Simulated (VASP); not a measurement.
# AlCo (Pm-3m) in VASP: a series of runs, part 2 of 2

VASP 6.6.1. The steps go on from the part before.

## (3) Single point, r2SCAN+rVV10

Contents of POSCAR:

```
AlCo
1.0
    2.8164188458      0.0000000000      0.0000000000
    0.0000000000      2.8164188458      0.0000000000
    0.0000000000      0.0000000000      2.8164188458
Co Al
1 1
Direct
    0.0000000000      0.0000000000      0.0000000000
    0.5000000000      0.5000000000      0.5000000000
```

Contents of INCAR.step1:

```
ALGO     = Normal         # electronic algorithm
EDIFF    = 1E-5           # SCF threshold, eV
ENCUT    = 660            # plane-wave cutoff, eV
GGA      = PE             # functional
GGA_COMPAT= False        
ISMEAR   = 0              # smearing method
LASPH    = True           # aspherical terms in the spheres
LCHARG   = False          # write CHGCAR
LREAL    = False          # projectors in reciprocal space
LWAVE    = True           # write WAVECAR
NBANDS   = 13             # bands
NELM     = 120            # most SCF steps
PREC     = Accurate       # precision mode
SIGMA    = 0.1            # smearing width, eV
```

Contents of INCAR.step2:

```
ALGO     = Normal         # electronic algorithm
BPARAM   = 11.95        
CPARAM   = 0.0093       
EDIFF    = 1E-6           # SCF threshold, eV
ENCUT    = 660            # plane-wave cutoff, eV
GGA_COMPAT= False        
ISIF     = 2              # what is computed and relaxed
ISMEAR   = 0              # smearing method
ISTART   = 1            
IVDW_NL  = 2            
LASPH    = True           # aspherical terms in the spheres
LCHARG   = True           # write CHGCAR
LELF     = True           # ELF
LMIXTAU  = True         
LREAL    = False          # projectors in reciprocal space
LUSE_VDW = True         
LVHAR    = True         
LWAVE    = False          # write WAVECAR
METAGGA  = R2SCAN         # meta-GGA
NBANDS   = 13             # bands
NELM     = 120            # most SCF steps
PREC     = Accurate       # precision mode
SIGMA    = 0.1            # smearing width, eV
```

Contents of KPOINTS:

```
k-points
0
Gamma
  14 14 14
```

Potentials or basis: VASP PAW PBE potentials, release 64 (Co, Al).

Run with:

```console
> cat potpaw_PBE.64/Co/POTCAR potpaw_PBE.64/Al/POTCAR > POTCAR
> cp INCAR.step1 INCAR
> mpirun -np 1 vasp_std > vasp.out
> cp INCAR.step2 INCAR
> mpirun -np 1 vasp_std > vasp.out
```

OUTCAR:

```text
BPARAM = 11.95
   EDIFF = 1E-6
   ENCUT = 660
   ISIF = 2
   ISMEAR = 0
   ISTART = 1
   IVDW_NL = 2
   LASPH = True
   LREAL = False
   METAGGA = R2SCAN
   NELM = 120
   PREC = Accurate

 ion  position               nearest neighbor table
   1  0.000  0.000  0.000-   2 2.44   2 2.44   2 2.44   2 2.44   2 2.44   2 2.44   2 2.44   2 2.44

   2  0.500  0.500  0.500-   1 2.44   1 2.44   1 2.44   1 2.44   1 2.44   1 2.44   1 2.44   1 2.44

  LATTYP: Found a simple cubic cell.
 ALAT       =     2.8164188458

  Lattice vectors:

 A1 = (   2.8164188458,   0.0000000000,   0.0000000000)
 A2 = (   0.0000000000,   2.8164188458,   0.0000000000)
 A3 = (   0.0000000000,   0.0000000000,   2.8164188458)

Analysis of symmetry for initial positions (statically):
=====================================================================
 Subroutine PRICEL returns:
 Original cell was already a primitive cell.

 Routine SETGRP: Setting up the symmetry group for a
 simple cubic supercell.

 Subroutine GETGRP returns: Found 48 space group operations
 (whereof 48 operations were pure point group operations)
 out of a pool of 48 trial point group operations.

The static configuration has the point symmetry O_h .

Analysis of symmetry for dynamics (positions and initial velocities):
=====================================================================
 Subroutine PRICEL returns:
 Original cell was already a primitive cell.

 Routine SETGRP: Setting up the symmetry group for a
 simple cubic supercell.

 Subroutine GETGRP returns: Found 48 space group operations
 (whereof 48 operations were pure point group operations)
 out of a pool of 48 trial point group operations.

The dynamic configuration has the point symmetry O_h .

 Subroutine INISYM returns: Found 48 space group operations
 (whereof 48 operations are pure point group operations),
 and found     1 'primitive' translations

----------------------------------------------------------------------------------------

                                     Primitive cell

  volume of cell :      22.3404

  direct lattice vectors                    reciprocal lattice vectors
     2.816418846  0.000000000  0.000000000     0.355060825  0.000000000  0.000000000
     0.000000000  2.816418846  0.000000000     0.000000000  0.355060825  0.000000000
     0.000000000  0.000000000  2.816418846     0.000000000  0.000000000  0.355060825

  length of vectors
     2.816418846  2.816418846  2.816418846     0.355060825  0.355060825  0.355060825

  position of ions in fractional coordinates (direct lattice)
     0.000000000  0.000000000  0.000000000
     0.500000000  0.500000000  0.500000000

  ion indices of the primitive-cell ions
   primitive index   ion index
                 1           1
                 2           2

----------------------------------------------------------------------------------------

 KPOINTS: k-points

Automatic generation of k-mesh.
 Grid dimensions read from file:
 generate k-points for:   14   14   14

 Generating k-lattice:

  Cartesian coordinates                     Fractional coordinates (reciprocal lattice)
     0.025361488  0.000000000  0.000000000     0.071428571  0.000000000  0.000000000
     0.000000000  0.025361488  0.000000000     0.000000000  0.071428571  0.000000000
     0.000000000  0.000000000  0.025361488     0.000000000  0.000000000  0.071428571

  Length of vectors
     0.025361488  0.025361488  0.025361488

  Shift w.r.t. Gamma in fractional coordinates (k-lattice)
     0.000000000  0.000000000  0.000000000

 Subroutine IBZKPT returns following result:
 ===========================================

 Found    120 irreducible k-points:

 Following reciprocal coordinates:
            Coordinates               Weight
  0.000000  0.000000  0.000000      1.000000
  0.071429  0.000000  0.000000      6.000000
  0.142857  0.000000  0.000000      6.000000
  0.214286  0.000000  0.000000      6.000000
  0.285714  0.000000  0.000000      6.000000
  0.357143  0.000000  0.000000      6.000000
[... 16 lines left out ...]
  0.285714  0.214286  0.000000     24.000000
  0.357143  0.214286  0.000000     24.000000
 [... further k-points ...]
   k-points           NKPTS =    120   k-points in BZ     NKDIM =    120   number of bands    NBANDS=     13
   number of dos      NEDOS =    301   number of ions     NIONS =      2
   total plane-waves  NPLWV =  13824
   dimension x,y,z NGX =    24 NGY =   24 NGZ =   24
   dimension x,y,z NGXF=    48 NGYF=   48 NGZF=   48
   ions per type =               1   1
   NGX,Y,Z   is equivalent  to a cutoff of  14.17, 14.17, 14.17 a.u.
   NGXF,Y,Z  is equivalent  to a cutoff of  28.33, 28.33, 28.33 a.u.
 SYSTEM =  unknown system
   PREC   = accura    normal or accurate (medium, high low for compatibility)
   ISTART =      1    job   : 0-new  1-cont  2-samecut
   ICHARG =      0    charge: 1-file 2-atom 10-const
   ISPIN  =      1    spin polarized calculation?
   LNONCOLLINEAR =      F non collinear calculations
   LSORBIT =      F    spin-orbit coupling
   LASPH  =      T    aspherical Exc in radial PAW
   ENCUT  =  660.0 eV  48.51 Ry    6.96 a.u.   5.90  5.90  5.90*2*pi/ulx,y,z
   NELM   =    120;   NELMIN=  2; NELMDL=  0     # of ELM steps
   EDIFF  = 0.1E-05   stopping-criterion for ELM
   LREAL  =      F    real-space projection
   EDIFFG = 0.1E-04   stopping-criterion for IOM
   NSW    =      0    number of steps for IOM
   IBRION =     -1    ionic relax: 0-MD 1-quasi-New 2-CG
   NFREE  =      0    steps in history (QN), initial steepest desc. (CG)
   ISIF   =      2    stress and relaxation
   ISYM   =      2    0-nonsym 1-usesym 2-fastsym
   POTIM  = 0.5000    time-step for ionic-motion
   TEBEG  =    0.0;   TEEND  =   0.0 temperature during run
   PSTRESS=    0.0 pullay stress
   NELECT =      12.0000    total number of electrons
   NUPDOWN=      -1.0000    fix difference up-down
   EMIN   =  10.00;   EMAX   =-10.00  energy-range for DOS
   EFERMI =   0.00;   METHOD = LEGACY
   ISMEAR =     0;   SIGMA  =   0.10  broadening in eV -4-tet -1-fermi 0-gaus
   EFERMI_NEDOS =   21; number of points for ismear=-14 and -15
   IALGO  =     38    algorithm
   IMIX   =      4    mixing-type and parameters
     AMIX     =   0.40;   BMIX     =  1.00
     AMIX_MAG =   1.60;   BMIX_MAG =  1.00
  volume/ion in A,a.u.               =      11.17        75.38
  Fermi-wavevector in a.u.,A,eV,Ry     =   1.330775  2.514800 24.095406  1.770962
  Thomas-Fermi vector in A             =   2.459836
   LORBIT       =      0    0 simple, 1 ext, 2 COOP (PROOUT), +10 PAW based schemes
   METAGGA = R2SCAN    functional components
   LHFCALC =     F    Hartree Fock is set to
   AEXX    =    0.0000 exact exchange contribution
   IVDW_NL    =     2    kernel type
   BPARAM     =11.9500
   IVDW    =     0    specifies the selected vdW correction
   LEPSILON=     F    determine dielectric tensor
   LRPA    =     F    only Hartree local field effects (RPA)
 non-spin polarized calculation
 Gauss-broadening in eV      SIGMA  =   0.10
  energy-cutoff  :      660.00
  volume of cell :       22.34
 maximum number of plane-waves:       912
 NGX is ok and might be reduce to    24

 number of electron      11.9999997 magnetization

 Free energy of the ion-electron system (eV)
  ---------------------------------------------------
  ext. energy  EPLUGINS =         0.00000000
  ---------------------------------------------------
  free energy    TOTEN  =       -20.81142811 eV

  energy without entropy =      -20.80831233  energy(sigma->0) =      -20.80987022

 E-fermi :  10.9945     XC(G=0): -13.4622

 val. band max:       10.9940566697   @ k =   0.4286   0.4286   0.0714
 cond. band min:      11.0128497796   @ k =   0.5000   0.3571   0.0000
 fundamental gap:      0.0187931099
 Fermi energy:        10.9945104473

 k-point     1 :       0.0000    0.0000    0.0000
  band No.  band energies     occupation
      1      -1.0053      2.00000
      2       7.7411      2.00000
      3       7.7411      2.00000
      4       9.8503      2.00000
      5       9.8503      2.00000
      6       9.8503      2.00000
      7      17.4721      0.00000
      8      17.4721      0.00000
      9      17.4721      0.00000
     10      20.1136      0.00000
     11      20.1136      0.00000
     12      28.1378      0.00000
     13      34.1035      0.00000
[... 353 lines left out ...]
 k-point    24 :       0.3571    0.2143    0.0000
  band No.  band energies     occupation
      1       2.3344      2.00000
      2       6.5081      2.00000
      3       8.1927      2.00000
      4       8.8739      2.00000
      5       9.1451      2.00000
      6       9.5891      2.00000
      7      11.7306      0.00000
      8      15.7832      0.00000
      9      19.8872      0.00000
     10      21.5801      0.00000
     11      24.1233      0.00000
     12      26.6440      0.00000
     13      29.0072      0.00000

 [... further k-points ...]
[... 5 lines left out ...]
  --------------------------------------------------------------------------------------
  -------------------------------------------------------------------------------------
  Total        0.0128767      0.0128767      0.0128767     -0.0000000      0.0000000     -0.0000000
  in kB        0.9234680      0.9234680      0.9234680     -0.0000000      0.0000000     -0.0000000
  external PRESSURE =       0.9234680 kB  Pullay stress =       0.0000000 kB

 VOLUME and BASIS-vectors are now :
 -----------------------------------------------------------------------------
  energy-cutoff  :      660.00
  volume of cell :       22.34
      direct lattice vectors                 reciprocal lattice vectors
     2.816418846  0.000000000  0.000000000     0.355060825  0.000000000  0.000000000
     0.000000000  2.816418846  0.000000000     0.000000000  0.355060825  0.000000000
     0.000000000  0.000000000  2.816418846     0.000000000  0.000000000  0.355060825

 POSITION                                       TOTAL-FORCE (eV/Angst)
 -----------------------------------------------------------------------------------
      0.00000      0.00000      0.00000         0.000000      0.000000      0.000000
      1.40821      1.40821      1.40821         0.000000      0.000000      0.000000
 -----------------------------------------------------------------------------------
    total drift:                                0.000000      0.000000      0.000000

  FREE ENERGIE OF THE ION-ELECTRON SYSTEM (eV)
  ---------------------------------------------------
  free  energy   TOTEN  =       -20.8114281073 eV

  energy  without entropy=      -20.8083123294  energy(sigma->0) =      -20.80987022
```

It took 2.1 min on 1 thread of Intel Xeon 8481C, shared host; peak memory 0.26 GiB.

Results:

```yaml
Free_energy: -20.8114 eV
Pressure: 0.1 GPa
Band_gap_on_the_k_mesh: zero (bands 6 and 7 overlap by 2.53 eV)
```

Caveat: the PAW data sets were made with another functional, which shifts forces and pressure a little; the run has no spin polarisation.
